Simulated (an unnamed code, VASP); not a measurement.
## AlBSb2: VASP beside the unnamed code

INCAR

```
  PREC = Accurate
  ENCUT = 520
  EDIFF = 1E-6
  ISMEAR = -1
  SIGMA = 0.02
  LREAL = False
  LASPH = True
  NELM = 150
  ALGO = Normal
  ISIF = 2
  LWAVE = False
  LCHARG = True
  LNONCOLLINEAR = True
  MAGMOM = 0 0 0 0 0 0 0 0 0 0 0 0 0 0 0 0 0 0 0 0 0 0 0 0
  LORBIT = 11
  LSORBIT = True
  GGA_COMPAT = False
  LORBMOM = True
  GGA = PE
  LVHAR = True
  NBANDS = 50
```

File KPOINTS:

```
regular mesh
0
Gamma
  6 6 6
```

Contents of POSCAR:

```
AlBSb2
1.0
   -2.8913598339      2.8913598339      5.5787629643
    2.8913598339     -2.8913598339      5.5787629643
    2.8913598339      2.8913598339     -5.5787629643
B Sb Al
2 4 2
Direct
    0.0000000000      0.0000000000      0.0000000000
    0.7500000000      0.2500000000      0.5000000000
    0.3750000000      0.3244154640      0.4494154640
    0.0744154640      0.6250000000     -0.0505845360
    0.8750000000      0.9255845360      0.5505845360
    0.6755845360      0.1250000000      0.0505845360
    0.5000000000      0.5000000000      0.0000000000
    0.2500000000      0.7500000000      0.5000000000
```

Input for the unnamed code:

```yaml
crystal:
  lattice:
    - [-2.8913598339, 2.8913598339, 5.5787629643]
    - [2.8913598339, -2.8913598339, 5.5787629643]
    - [2.8913598339, 2.8913598339, -5.5787629643]
  atoms:
    - { symbol: B, position: [0.0, 0.0, 0.0] }
    - { symbol: Sb, position: [0.375, 0.324415464, 0.449415464] }
    - { symbol: B, position: [0.75, 0.25, 0.5] }
    - { symbol: Sb, position: [0.074415464, 0.625, -0.050584536] }
    - { symbol: Al, position: [0.5, 0.5, 0.0] }
    - { symbol: Sb, position: [0.875, 0.925584536, 0.550584536] }
    - { symbol: Al, position: [0.25, 0.75, 0.5] }
    - { symbol: Sb, position: [0.675584536, 0.125, 0.050584536] }
kpoints:
  mp_grid: { grid: [6, 6, 6] }
  band_path:
    path:
      - [0.0, 0.0, 0.0]
      - [0.0, 0.0, 0.5]
      - [0.25, 0.25, 0.25]
      - [0.0, 0.5, 0.0]
      - [0.5, 0.5, -0.5]
      - [0.3171534729, 0.6828465271, -0.3171534729]
      - [-0.3171534729, 0.3171534729, 0.3171534729]
      - [-0.1343069459, 0.1343069459, 0.5]
      - [0.5, 0.5, -0.1343069459]
      - [0.143229, 0.143229, -0.143229]
      - [0.05, 0.05, -0.05]
    npoints: 1
hamiltonian:
  xc: pbe
scf:
  occupations: { method: fermi_dirac, width: 0.02 }
  n_extra_bands: 12
magnetization:
  noncollinear: true
  spin_orbit: true
output:
  forces: true
  stress: true
  eigenvalues: true
```

Alike in both runs: task single point; functional PBE; k mesh 6 × 6 × 6; occupations fermi-dirac, width 0.02 eV; non-collinear spin, spin-orbit coupling.

|  | VASP | unnamed code |
| --- | --- | --- |
| version | VASP 6.6.1 | unnamed code |
| potentials or method | VASP PAW PBE potentials, release 64 (B, Sb, Al) | plane waves, PAW |
| plane-wave cutoff (eV) | 520 | 420 |
| valence electrons in the cell | 32 | 72 |

```tsv
	VASP	unnamed code	unnamed code less VASP
pressure (GPa)	1.4	1.1	-0.32
rms of the force components (eV/Å)	0.039	0.039	+0.0005
```

The functional is the same, so the differences come from potentials, cutoffs and numerics. VASP's potentials hold 32 valence electrons a cell and the unnamed code's 72, so a difference there can come from the potentials and not from the codes.

How long it took:

- unnamed code: 71 s of wall time on 4 threads of an Arm Neoverse V1, started by `dft run input.yaml --threads 4 --pin off --max-ram 6451MiB --backend cpu --events-out ev --progress --plain --runs-dir out`.

Each time is that of a single run on a host shared with other jobs, which can slow it. A run may also have computed things that aren't shown. The unnamed code was a development build.
